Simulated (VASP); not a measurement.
# TiAl (P4/mmm) in VASP: a series of runs, part 2 of 2

VASP 6.6.1. Earlier steps stand in the parts before.

**4. Single point, LDA (15.70 Å³/atom)**

Input file INCAR:

```
SYSTEM = TiAl
PREC = Accurate
ENCUT = 520
EDIFF = 1E-6
ISMEAR = 0
SIGMA = 0.15
LREAL = .False.
LASPH = .True.
NELM = 80
ALGO = Fast
ISIF = 2
LWAVE = .False.
LCHARG = .False.
GGA = CA
NBANDS = 14
```

Input file KPOINTS:

```
regular mesh
0
Gamma
  16 16 16
  0 0 0
```

Input file POSCAR:

```
TiAl
1.0
    2.9843336877      0.0000000000      0.0000000000
    0.0000000000      2.9843336877      0.0000000000
    0.0000000000      0.0000000000      3.5262886854
Ti Al
1 1
Direct
    0.0000000000      0.0000000000      0.0000000000
    0.5000000000      0.5000000000      0.5000000000
```

Potentials or basis: VASP PAW LDA potentials, release 64 (Ti_sv, Al).

Started as:

```bash
cat potpaw_LDA.64/Ti_sv/POTCAR potpaw_LDA.64/Al/POTCAR > POTCAR
mpirun -np 1 vasp_std > vasp.out
```

OUTCAR:

```text
SYSTEM = TiAl
   PREC = Accurate
   ENCUT = 520
   EDIFF = 1E-6
   ISMEAR = 0
   LREAL = .False.
   LASPH = .True.
   NELM = 80
   ISIF = 2
   GGA = CA

 ion  position               nearest neighbor table
   1  0.000  0.000  0.000-   2 2.75   2 2.75   2 2.75   2 2.75   2 2.75   2 2.75   2 2.75   2 2.75

   2  0.500  0.500  0.500-   1 2.75   1 2.75   1 2.75   1 2.75   1 2.75   1 2.75   1 2.75   1 2.75

  LATTYP: Found a simple tetragonal cell.
 ALAT       =     2.9843336877
 C/A-ratio  =     1.1816000000

  Lattice vectors:

 A1 = (   2.9843336877,   0.0000000000,   0.0000000000)
 A2 = (   0.0000000000,   2.9843336877,   0.0000000000)
 A3 = (   0.0000000000,   0.0000000000,   3.5262886854)

Analysis of symmetry for initial positions (statically):
=====================================================================
 Subroutine PRICEL returns:
 Original cell was already a primitive cell.

 Routine SETGRP: Setting up the symmetry group for a
 simple tetragonal supercell.

 Subroutine GETGRP returns: Found 16 space group operations
 (whereof 16 operations were pure point group operations)
 out of a pool of 16 trial point group operations.

The static configuration has the point symmetry D_4h.

Analysis of symmetry for dynamics (positions and initial velocities):
=====================================================================
 Subroutine PRICEL returns:
 Original cell was already a primitive cell.

 Routine SETGRP: Setting up the symmetry group for a
 simple tetragonal supercell.

 Subroutine GETGRP returns: Found 16 space group operations
 (whereof 16 operations were pure point group operations)
 out of a pool of 16 trial point group operations.

The dynamic configuration has the point symmetry D_4h.

 Subroutine INISYM returns: Found 16 space group operations
 (whereof 16 operations are pure point group operations),
 and found     1 'primitive' translations

----------------------------------------------------------------------------------------

                                     Primitive cell

  volume of cell :      31.4060

  direct lattice vectors                    reciprocal lattice vectors
     2.984333688  0.000000000  0.000000000     0.335083173  0.000000000  0.000000000
     0.000000000  2.984333688  0.000000000     0.000000000  0.335083173  0.000000000
     0.000000000  0.000000000  3.526288685     0.000000000  0.000000000  0.283584269

  length of vectors
     2.984333688  2.984333688  3.526288685     0.335083173  0.335083173  0.283584269

  position of ions in fractional coordinates (direct lattice)
     0.000000000  0.000000000  0.000000000
     0.500000000  0.500000000  0.500000000

  ion indices of the primitive-cell ions
   primitive index   ion index
                 1           1
                 2           2

----------------------------------------------------------------------------------------

 KPOINTS: regular mesh

Automatic generation of k-mesh.
 Grid dimensions read from file:
 generate k-points for:   16   16   16

 Generating k-lattice:

  Cartesian coordinates                     Fractional coordinates (reciprocal lattice)
[... 41 lines left out ...]
 [... further k-points ...]
   k-points           NKPTS =    405   k-points in BZ     NKDIM =    405   number of bands    NBANDS=     14
   number of dos      NEDOS =    301   number of ions     NIONS =      2
   total plane-waves  NPLWV =  16128
   dimension x,y,z NGX =    24 NGY =   24 NGZ =   28
   dimension x,y,z NGXF=    48 NGYF=   48 NGZF=   56
   ions per type =               1   1
   NGX,Y,Z   is equivalent  to a cutoff of  13.37, 13.37, 13.20 a.u.
   NGXF,Y,Z  is equivalent  to a cutoff of  26.74, 26.74, 26.40 a.u.
 SYSTEM =  TiAl
   PREC   = accura    normal or accurate (medium, high low for compatibility)
   ISTART =      0    job   : 0-new  1-cont  2-samecut
   ICHARG =      2    charge: 1-file 2-atom 10-const
   ISPIN  =      1    spin polarized calculation?
   LNONCOLLINEAR =      F non collinear calculations
   LSORBIT =      F    spin-orbit coupling
   LASPH  =      T    aspherical Exc in radial PAW
   ENCUT  =  520.0 eV  38.22 Ry    6.18 a.u.   5.55  5.55  6.56*2*pi/ulx,y,z
   NELM   =     80;   NELMIN=  2; NELMDL= -5     # of ELM steps
   EDIFF  = 0.1E-05   stopping-criterion for ELM
   LREAL  =      F    real-space projection
   EDIFFG = 0.1E-04   stopping-criterion for IOM
   NSW    =      0    number of steps for IOM
   IBRION =     -1    ionic relax: 0-MD 1-quasi-New 2-CG
   NFREE  =      0    steps in history (QN), initial steepest desc. (CG)
   ISIF   =      2    stress and relaxation
   ISYM   =      2    0-nonsym 1-usesym 2-fastsym
   POTIM  = 0.5000    time-step for ionic-motion
   TEBEG  =    0.0;   TEEND  =   0.0 temperature during run
   PSTRESS=    0.0 pullay stress
   NELECT =      15.0000    total number of electrons
   NUPDOWN=      -1.0000    fix difference up-down
   EMIN   =  10.00;   EMAX   =-10.00  energy-range for DOS
   EFERMI =   0.00;   METHOD = LEGACY
   ISMEAR =     0;   SIGMA  =   0.15  broadening in eV -4-tet -1-fermi 0-gaus
   EFERMI_NEDOS =   21; number of points for ismear=-14 and -15
   IALGO  =     68    algorithm
   IMIX   =      4    mixing-type and parameters
     AMIX     =   0.40;   BMIX     =  1.00
     AMIX_MAG =   1.60;   BMIX_MAG =  1.00
  volume/ion in A,a.u.               =      15.70       105.97
  Fermi-wavevector in a.u.,A,eV,Ry     =   1.279679  2.418243 22.280606  1.637578
  Thomas-Fermi vector in A             =   2.412151
   LORBIT       =      0    0 simple, 1 ext, 2 COOP (PROOUT), +10 PAW based schemes
   GGA     = CA    functional components
   LHFCALC =     F    Hartree Fock is set to
   AEXX    =    0.0000 exact exchange contribution
   IVDW    =     0    specifies the selected vdW correction
   LEPSILON=     F    determine dielectric tensor
   LRPA    =     F    only Hartree local field effects (RPA)
 non-spin polarized calculation
 RMM-DIIS sequential band-by-band and
 Gauss-broadening in eV      SIGMA  =   0.15
  energy-cutoff  :      520.00
  volume of cell :       31.41
 maximum number of plane-waves:       867
 NGX is ok and might be reduce to    24

 number of electron      14.9999994 magnetization

 Free energy of the ion-electron system (eV)
  ---------------------------------------------------
  ext. energy  EPLUGINS =         0.00000000
  ---------------------------------------------------
  free energy    TOTEN  =       -13.43491372 eV

  energy without entropy =      -13.40971847  energy(sigma->0) =      -13.42231609

 E-fermi :   8.5910     XC(G=0): -11.4096

 val. band max:        8.5865668990   @ k =   0.2500   0.0625   0.2500
 cond. band min:       8.5943290589   @ k =   0.1875   0.1875   0.4375
 fundamental gap:      0.0077621599
 Fermi energy:         8.5910397510

 k-point     1 :       0.0000    0.0000    0.0000
  band No.  band energies     occupation
      1     -47.3899      2.00000
      2     -24.0969      2.00000
      3     -23.8746      2.00000
      4     -23.8746      2.00000
      5      -0.5607      2.00000
      6       6.9924      2.00000
      7       7.4781      2.00000
      8      10.4369      0.00000
      9      10.4369      0.00000
     10      10.6028      0.00000
     11      11.1317      0.00000
     12      14.8917      0.00000
     13      14.8917      0.00000
     14      17.6890      0.00000
[... 377 lines left out ...]
      1     -47.3518      2.00000
      2     -24.1793      2.00000
      3     -24.0581      2.00000
      4     -23.8908      2.00000
      5       3.4330      2.00000
      6       3.9788      2.00000
      7       7.8171      2.00000
      8       8.4395      1.84702
      9       9.1414      0.00000
     10      10.3079      0.00000
     11      12.4168      0.00000
     12      15.3509      0.00000
     13      16.5690      0.00000
     14      17.2536      0.00000

 [... further k-points ...]

------------------------ aborting loop because EDIFF is reached ----------------------------------------

  FORCE on cell =-STRESS in cart. coord.  units (eV):
  Direction    XX          YY          ZZ          XY          YZ          ZX
  --------------------------------------------------------------------------------------
  -------------------------------------------------------------------------------------
  Total       -1.2585181     -1.2585181      0.6361955      0.0000000     -0.0000000     -0.0000000
  in kB      -64.2033086    -64.2033086     32.4555187      0.0000000     -0.0000000     -0.0000000
  external PRESSURE =     -31.9836995 kB  Pullay stress =       0.0000000 kB

 VOLUME and BASIS-vectors are now :
 -----------------------------------------------------------------------------
  energy-cutoff  :      520.00
  volume of cell :       31.41
      direct lattice vectors                 reciprocal lattice vectors
     2.984333688  0.000000000  0.000000000     0.335083173  0.000000000  0.000000000
     0.000000000  2.984333688  0.000000000     0.000000000  0.335083173  0.000000000
     0.000000000  0.000000000  3.526288685     0.000000000  0.000000000  0.283584269

 POSITION                                       TOTAL-FORCE (eV/Angst)
 -----------------------------------------------------------------------------------
      0.00000      0.00000      0.00000         0.000000      0.000000      0.000000
      1.49217      1.49217      1.76314         0.000000      0.000000      0.000000
 -----------------------------------------------------------------------------------
    total drift:                                0.000000      0.000000      0.000000

  FREE ENERGIE OF THE ION-ELECTRON SYSTEM (eV)
  ---------------------------------------------------
  free  energy   TOTEN  =       -13.4349137232 eV

  energy  without entropy=      -13.4097184664  energy(sigma->0) =      -13.42231609
```

stdout:

```text
POSCAR found type information on POSCAR TiAl
 POSCAR found :  2 types and       2 ions
 scaLAPACK will be used
 LDA part: xc-table for (Slater(with rela. corr.)+CA(PZ))
 , standard interpolation
 POSCAR, INCAR and KPOINTS ok, starting setup
 FFT: planning ... GRIDC
 FFT: planning ... GRID_SOFT
 FFT: planning ... GRID
 WAVECAR not read
 entering main loop
WARNING in EDDRMM: call to ZHEGV failed, returncode =   8  4     10
WARNING in EDDRMM: call to ZHEGV failed, returncode =   8  4     14
WARNING in EDDRMM: call to ZHEGV failed, returncode =   6  3     13
WARNING in EDDRMM: call to ZHEGV failed, returncode =   6  3     14
WARNING in EDDRMM: call to ZHEGV failed, returncode =   6  3      5
WARNING in EDDRMM: call to ZHEGV failed, returncode =   6  3     11
WARNING in EDDRMM: call to ZHEGV failed, returncode =   6  3      5
WARNING in EDDRMM: call to ZHEGV failed, returncode =   6  3     10
WARNING in EDDRMM: call to ZHEGV failed, returncode =   8  4      6
WARNING in EDDRMM: call to ZHEGV failed, returncode =   8  4     13
WARNING in EDDRMM: call to ZHEGV failed, returncode =   8  4      5
```

Run time: 6.6 min. Hardware: 1 thread of Intel Xeon 8259CL, shared host; peak memory 0.29 GiB.

What came out:

```
Free energy            : -13.4349 eV
Pressure               : -3.2 GPa
Band gap on the k mesh : zero (an odd number of electrons rules out a gap without spin polarisation)
```

Caveat: the stress differs along the axes, from -6 to 3 GPa.

**5. Overview**

| cell | gap on the mesh (eV) | pressure (GPa) |
| --- | --- | --- |
| a = 2.876, b = 2.876, c = 3.798 Å, 2 atoms | none | -3.2 |
| a = 2.771, b = 2.771, c = 4.090 Å, 2 atoms | none | -3.0 |
| a = 2.984, b = 2.984, c = 3.526 Å, 2 atoms | none | -3.2 |

Alike in all rows: task single point; level LDA; potentials or basis VASP PAW LDA potentials, release 64 (Ti_sv, Al); no spin polarisation; k mesh 16 × 16 × 16; cutoff (eV) 520; smearing gaussian 0.15 eV.

Caveats: the stress differs along the axes, from -5 to 1 GPa (at least some runs); the cell stands under tension (at least some runs); the stress differs along the axes, from -6 to 3 GPa (at least some runs).

Total energies depend on the potentials used, so only differences within one code and one set of settings carry meaning.
